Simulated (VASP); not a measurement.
# WS2 (R3m) in VASP: single point with PBEsol+D3(BJ)

Aim: the single point of WS2 with PBEsol+D3(BJ).

All numbers are computed with VASP 6.6.1; they aren't measurements. Logs are shortened: lines on timing, memory, paths and dates and some standing lists are left out, and cuts for length are marked.

## 1. The cell of the first run

It takes space group R3m (No. 160, trigonal). The conventional cell has a = 3.120 Å, b = 3.120 Å, c = 17.521 Å, α = 90.00°, β = 90.00°, γ = 120.00°. Within 3.2 Å of W (site symmetry 3m) lie 6 S at 2.39 Å and 6 W at 3.12 Å. Within 3.3 Å of S (site symmetry 3m) lie 3 W at 2.39 Å and 10 S at 3.12 to 3.25 Å. S (site symmetry 3m) has 3 W at 2.39 Å and 10 S at 3.12 to 3.25 Å within 3.3 Å.

## 2. Single point, PBEsol+D3(BJ)

INCAR reads:

```
SYSTEM = WS2
  ALGO = Normal
  EDIFF = 1E-6
  ENCUT = 500
  GGA = PS
  GGA_COMPAT = .False.
  ISIF = 2
  ISMEAR = 0
  IVDW = 12
  LASPH = .True.
  LCHARG = .True.
  LELF = .True.
  LREAL = .False.
  LVHAR = .True.
  LWAVE = .False.
  NBANDS = 20
  NELM = 120
  PREC = Accurate
  SIGMA = 0.02
```

KPOINTS reads:

```
k-points
0
Gamma
  15 15 15
  0 0 0
```

POSCAR reads:

```
WS2
1.0
    1.5601942032      0.9007785432      5.8402474170
   -1.5601942032      0.9007785432      5.8402474170
    0.0000000000     -1.8015570864      5.8402474170
W S
1 2
Direct
    0.0006371013      0.0006371013      0.0006371013
    0.2445012129      0.2445012129      0.2445012129
    0.4235616858      0.4235616858      0.4235616858
```

Potentials or basis: VASP PAW PBE potentials, release 64 (W_sv, S).

On the command line:

```sh
$ cat potpaw_PBE.64/W_sv/POTCAR potpaw_PBE.64/S/POTCAR > POTCAR
$ mpirun -np 1 vasp_std > vasp.out
```

OUTCAR:

```text
SYSTEM = WS2
   EDIFF = 1E-6
   ENCUT = 500
   GGA = PS
   ISIF = 2
   ISMEAR = 0
   IVDW = 12
   LASPH = .True.
   LREAL = .False.
   NELM = 120
   PREC = Accurate
 IVDW          = 12

 ion  position               nearest neighbor table
   1  0.001  0.001  0.001-   2 2.39   2 2.39   2 2.39   3 2.39   3 2.39   3 2.39
   2  0.245  0.245  0.245-   1 2.39   1 2.39   1 2.39
   3  0.424  0.424  0.424-   1 2.39   1 2.39   1 2.39

  LATTYP: Found a trigonal (rhomboedric) cell.
 ALAT       =     6.1117998844
 COS(alpha) =     0.8696685990

  Lattice vectors:

 A1 = (   1.5601942032,   0.9007785432,   5.8402474170)
 A2 = (  -1.5601942032,   0.9007785432,   5.8402474170)
 A3 = (   0.0000000000,  -1.8015570864,   5.8402474170)

Analysis of symmetry for initial positions (statically):
=====================================================================
 Subroutine PRICEL returns:
 Original cell was already a primitive cell.

 Routine SETGRP: Setting up the symmetry group for a
 trigonal (rhombohedral) supercell.

 Subroutine GETGRP returns: Found  6 space group operations
 (whereof  6 operations were pure point group operations)
 out of a pool of 12 trial point group operations.

The static configuration has the point symmetry C_3v.

Analysis of symmetry for dynamics (positions and initial velocities):
=====================================================================
 Subroutine PRICEL returns:
 Original cell was already a primitive cell.

 Routine SETGRP: Setting up the symmetry group for a
 trigonal (rhombohedral) supercell.

 Subroutine GETGRP returns: Found  6 space group operations
 (whereof  6 operations were pure point group operations)
 out of a pool of 12 trial point group operations.

The dynamic configuration has the point symmetry C_3v.

 Subroutine INISYM returns: Found  6 space group operations
 (whereof  6 operations are pure point group operations),
 and found     1 'primitive' translations

----------------------------------------------------------------------------------------

                                     Primitive cell

  volume of cell :      49.2469

  direct lattice vectors                    reciprocal lattice vectors
     1.560194203  0.900778543  5.840247417     0.320472925  0.185025130  0.057075208
    -1.560194203  0.900778543  5.840247417    -0.320472925  0.185025130  0.057075208
     0.000000000 -1.801557086  5.840247417     0.000000000 -0.370050259  0.057075208

  length of vectors
     6.111799884  6.111799884  6.111799884     0.374425925  0.374425925  0.374425925

  position of ions in fractional coordinates (direct lattice)
     0.000637101  0.000637101  0.000637101
     0.244501213  0.244501213  0.244501213
     0.423561686  0.423561686  0.423561686

  ion indices of the primitive-cell ions
   primitive index   ion index
                 1           1
                 2           2
                 3           3

----------------------------------------------------------------------------------------

 KPOINTS: k-points

Automatic generation of k-mesh.
 Grid dimensions read from file:
 generate k-points for:   15   15   15

 Generating k-lattice:

  Cartesian coordinates                     Fractional coordinates (reciprocal lattice)
     0.021364862  0.012335009  0.003805014     0.066666667 -0.000000000  0.000000000
    -0.021364862  0.012335009  0.003805014    -0.000000000  0.066666667  0.000000000
     0.000000000 -0.024670017  0.003805014     0.000000000  0.000000000  0.066666667

  Length of vectors
     0.024961728  0.024961728  0.024961728

  Shift w.r.t. Gamma in fractional coordinates (k-lattice)
     0.000000000  0.000000000  0.000000000

 Subroutine IBZKPT returns following result:
 ===========================================

 Found    344 irreducible k-points:

 Following reciprocal coordinates:
            Coordinates               Weight
  0.000000  0.000000  0.000000      1.000000
  0.066667  0.000000  0.000000      6.000000
  0.133333  0.000000  0.000000      6.000000
  0.200000  0.000000  0.000000      6.000000
  0.266667  0.000000  0.000000      6.000000
  0.333333  0.000000  0.000000      6.000000
[... 16 lines left out ...]
  0.133333  0.133333  0.000000      6.000000
  0.200000  0.133333  0.000000     12.000000
 [... further k-points ...]
   k-points           NKPTS =    344   k-points in BZ     NKDIM =    344   number of bands    NBANDS=     20
   number of dos      NEDOS =    301   number of ions     NIONS =      3
   total plane-waves  NPLWV = 110592
   dimension x,y,z NGX =    48 NGY =   48 NGZ =   48
   dimension x,y,z NGXF=    96 NGYF=   96 NGZF=   96
   ions per type =               1   2
   NGX,Y,Z   is equivalent  to a cutoff of  13.06, 13.06, 13.06 a.u.
   NGXF,Y,Z  is equivalent  to a cutoff of  26.11, 26.11, 26.11 a.u.
 SYSTEM =  WS2
   PREC   = accura    normal or accurate (medium, high low for compatibility)
   ISTART =      0    job   : 0-new  1-cont  2-samecut
   ICHARG =      2    charge: 1-file 2-atom 10-const
   ISPIN  =      1    spin polarized calculation?
   LNONCOLLINEAR =      F non collinear calculations
   LSORBIT =      F    spin-orbit coupling
   LASPH  =      T    aspherical Exc in radial PAW
   ENCUT  =  500.0 eV  36.75 Ry    6.06 a.u.  11.14 11.14 11.14*2*pi/ulx,y,z
   NELM   =    120;   NELMIN=  2; NELMDL= -5     # of ELM steps
   EDIFF  = 0.1E-05   stopping-criterion for ELM
   LREAL  =      F    real-space projection
   EDIFFG = 0.1E-04   stopping-criterion for IOM
   NSW    =      0    number of steps for IOM
   IBRION =     -1    ionic relax: 0-MD 1-quasi-New 2-CG
   NFREE  =      0    steps in history (QN), initial steepest desc. (CG)
   ISIF   =      2    stress and relaxation
   ISYM   =      2    0-nonsym 1-usesym 2-fastsym
   POTIM  = 0.5000    time-step for ionic-motion
   TEBEG  =    0.0;   TEEND  =   0.0 temperature during run
   PSTRESS=    0.0 pullay stress
   NELECT =      26.0000    total number of electrons
   NUPDOWN=      -1.0000    fix difference up-down
   EMIN   =  10.00;   EMAX   =-10.00  energy-range for DOS
   EFERMI =   0.00;   METHOD = LEGACY
   ISMEAR =     0;   SIGMA  =   0.02  broadening in eV -4-tet -1-fermi 0-gaus
   EFERMI_NEDOS =   21; number of points for ismear=-14 and -15
   IALGO  =     38    algorithm
   IMIX   =      4    mixing-type and parameters
     AMIX     =   0.40;   BMIX     =  1.00
     AMIX_MAG =   1.60;   BMIX_MAG =  1.00
  volume/ion in A,a.u.               =      16.42       110.78
  Fermi-wavevector in a.u.,A,eV,Ry     =   1.323141  2.500374 23.819758  1.750703
  Thomas-Fermi vector in A             =   2.452771
   LORBIT       =      0    0 simple, 1 ext, 2 COOP (PROOUT), +10 PAW based schemes
   GGA     = PS    functional components
   LHFCALC =     F    Hartree Fock is set to
   AEXX    =    0.0000 exact exchange contribution
   IVDW    =    12    specifies the selected vdW correction
   LEPSILON=     F    determine dielectric tensor
   LRPA    =     F    only Hartree local field effects (RPA)
 non-spin polarized calculation
 Gauss-broadening in eV      SIGMA  =   0.02
  energy-cutoff  :      500.00
  volume of cell :       49.25
 maximum number of plane-waves:      1264
 NGX is ok and might be reduce to    48

 number of electron      26.0000000 magnetization

 Free energy of the ion-electron system (eV)
  ---------------------------------------------------
  ext. energy  EPLUGINS =         0.00000000
  ---------------------------------------------------
  free energy    TOTEN  =       -25.21618184 eV

  energy without entropy =      -25.21618184  energy(sigma->0) =      -25.21618184

 E-fermi :   8.7313     XC(G=0): -11.6154

 val. band max:        8.6111572833   @ k =   0.4667   0.4667   0.4667
 cond. band min:       9.3392430220   @ k =  -0.2000   0.2000   0.0000
 fundamental gap:      0.7280857387
 Fermi energy:         8.7313426356

 k-point     1 :       0.0000    0.0000    0.0000
  band No.  band energies     occupation
      1     -66.1175      2.00000
      2     -30.4252      2.00000
      3     -30.1980      2.00000
      4     -30.1980      2.00000
      5      -7.5516      2.00000
      6      -5.2191      2.00000
[... 12 lines left out ...]
     19      16.0513      0.00000
     20      17.8461      0.00000

 k-point     2 :       0.0667    0.0000    0.0000
  band No.  band energies     occupation
      1     -66.1165      2.00000
      2     -30.4218      2.00000
      3     -30.2165      2.00000
      4     -30.2022      2.00000
      5      -7.4697      2.00000
      6      -5.1997      2.00000
[... 12 lines left out ...]
     19      16.3771      0.00000
     20      17.6397      0.00000

 k-point     3 :       0.1333    0.0000    0.0000
  band No.  band energies     occupation
      1     -66.1137      2.00000
      2     -30.4123      2.00000
      3     -30.2685      2.00000
      4     -30.2142      2.00000
      5      -7.2312      2.00000
      6      -5.1426      2.00000
[... 12 lines left out ...]
     19      16.8457      0.00000
     20      17.4912      0.00000

 k-point     4 :       0.2000    0.0000    0.0000
  band No.  band energies     occupation
      1     -66.1097      2.00000
      2     -30.3982      2.00000
      3     -30.3443      2.00000
      4     -30.2319      2.00000
      5      -6.8569      2.00000
      6      -5.0523      2.00000
[... 12 lines left out ...]
     19      16.7362      0.00000
     20      17.6233      0.00000

 k-point     5 :       0.2667    0.0000    0.0000
  band No.  band energies     occupation
      1     -66.1050      2.00000
      2     -30.4301      2.00000
      3     -30.3821      2.00000
      4     -30.2521      2.00000
      5      -6.3834      2.00000
      6      -4.9390      2.00000
[... 12 lines left out ...]
     19      16.4396      0.00000
     20      17.3918      0.00000

 k-point     6 :       0.3333    0.0000    0.0000
  band No.  band energies     occupation
      1     -66.1006      2.00000
      2     -30.5111      2.00000
      3     -30.3665      2.00000
      4     -30.2713      2.00000
      5      -5.8678      2.00000
      6      -4.8207      2.00000
[... 12 lines left out ...]
     19      15.8974      0.00000
     20      16.3989      0.00000

 k-point     7 :       0.4000    0.0000   -0.0000
  band No.  band energies     occupation
      1     -66.0971      2.00000
      2     -30.5736      2.00000
      3     -30.3544      2.00000
      4     -30.2862      2.00000
      5      -5.3971      2.00000
      6      -4.7242      2.00000
[... 12 lines left out ...]
     19      15.1693      0.00000
     20      15.8693      0.00000
[... 277 lines left out ...]
 k-point    20 :      -0.2000    0.0667   -0.0000
  band No.  band energies     occupation
      1     -66.1069      2.00000
      2     -30.3921      2.00000
      3     -30.3885      2.00000
      4     -30.2485      2.00000
      5      -6.5891      2.00000
      6      -4.9641      2.00000
[... 12 lines left out ...]
     19      16.6666      0.00000
     20      17.7422      0.00000

 k-point    21 :      -0.1333    0.0667    0.0000
  band No.  band energies     occupation
      1     -66.1112      2.00000
      2     -30.4036      2.00000
      3     -30.3134      2.00000
      4     -30.2274      2.00000
      5      -7.0111      2.00000
      6      -5.0702      2.00000
[... 12 lines left out ...]
     19      16.7858      0.00000
     20      17.7556      0.00000

 k-point    22 :      -0.0667    0.0667    0.0000
  band No.  band energies     occupation
      1     -66.1146      2.00000
      2     -30.4154      2.00000
      3     -30.2511      2.00000
      4     -30.2110      2.00000
      5      -7.3139      2.00000
      6      -5.1514      2.00000
[... 12 lines left out ...]
     19      16.8001      0.00000
     20      17.4955      0.00000

 k-point    23 :       0.1333    0.1333    0.0000
  band No.  band energies     occupation
      1     -66.1137      2.00000
      2     -30.4123      2.00000
      3     -30.2685      2.00000
      4     -30.2143      2.00000
      5      -7.2133      2.00000
      6      -5.1813      2.00000
[... 12 lines left out ...]
     19      16.8712      0.00000
     20      17.4934      0.00000

 k-point    24 :       0.2000    0.1333    0.0000
  band No.  band energies     occupation
      1     -66.1112      2.00000
      2     -30.4036      2.00000
      3     -30.3134      2.00000
      4     -30.2274      2.00000
      5      -6.9766      2.00000
      6      -5.1401      2.00000
[... 12 lines left out ...]
     19      16.8135      0.00000
     20      17.5005      0.00000

 [... further k-points ...]

------------------------ aborting loop because EDIFF is reached ----------------------------------------

 Edisp (eV)   -1.25435

 E8    (eV) :    -0.8140

  FORCE on cell =-STRESS in cart. coord.  units (eV):
  Direction    XX          YY          ZZ          XY          YZ          ZX
  --------------------------------------------------------------------------------------
  -------------------------------------------------------------------------------------
  Total       0.03767     0.03767     0.05795     0.00000     0.00000    -0.00000
  in kB       1.22547     1.22547     1.88546     0.00000     0.00000    -0.00000
  external pressure =        1.45 kB  Pullay stress =        0.00 kB

 VOLUME and BASIS-vectors are now :
 -----------------------------------------------------------------------------
  energy-cutoff  :      500.00
  volume of cell :       49.25
      direct lattice vectors                 reciprocal lattice vectors
     1.560194203  0.900778543  5.840247417     0.320472925  0.185025130  0.057075208
    -1.560194203  0.900778543  5.840247417    -0.320472925  0.185025130  0.057075208
     0.000000000 -1.801557086  5.840247417     0.000000000 -0.370050259  0.057075208

 POSITION                                       TOTAL-FORCE (eV/Angst)
 -----------------------------------------------------------------------------------
      0.00000      0.00000      0.01116         0.000000     -0.000000      0.000190
      0.00000      0.00000      4.28384         0.000000      0.000000     -0.017929
      0.00000      0.00000      7.42112         0.000000     -0.000000      0.017739
 -----------------------------------------------------------------------------------
    total drift:                               -0.000000     -0.000000     -0.000019

  FREE ENERGIE OF THE ION-ELECTRON SYSTEM (eV)
  ---------------------------------------------------
  free  energy   TOTEN  =       -26.4705338550 eV

  energy  without entropy=      -26.4705338550  energy(sigma->0) =      -26.47053386
```

Run time: 22 min. Hardware: 1 thread of Oxide Virtual Turin-like, shared host; peak memory 0.51 GiB.

What came out:

```yaml
Free_energy: -26.4705 eV
Pressure: 0.1 GPa
Largest_force: 0.018 eV/Å
Band_gap_on_the_k_mesh: 0.73 eV (least direct gap 2.03 eV)
Dispersion_energy_per_atom: -0.418 eV
```

Forces on the atoms (eV/Å):
```
W    0.000  0.000  0.000
S    0.000  0.000 -0.018
S    0.000  0.000  0.018
```

Caveat: the PAW data sets were made with another functional, which shifts forces and pressure a little; spin-orbit coupling is left out, which moves the levels of the heavy elements.
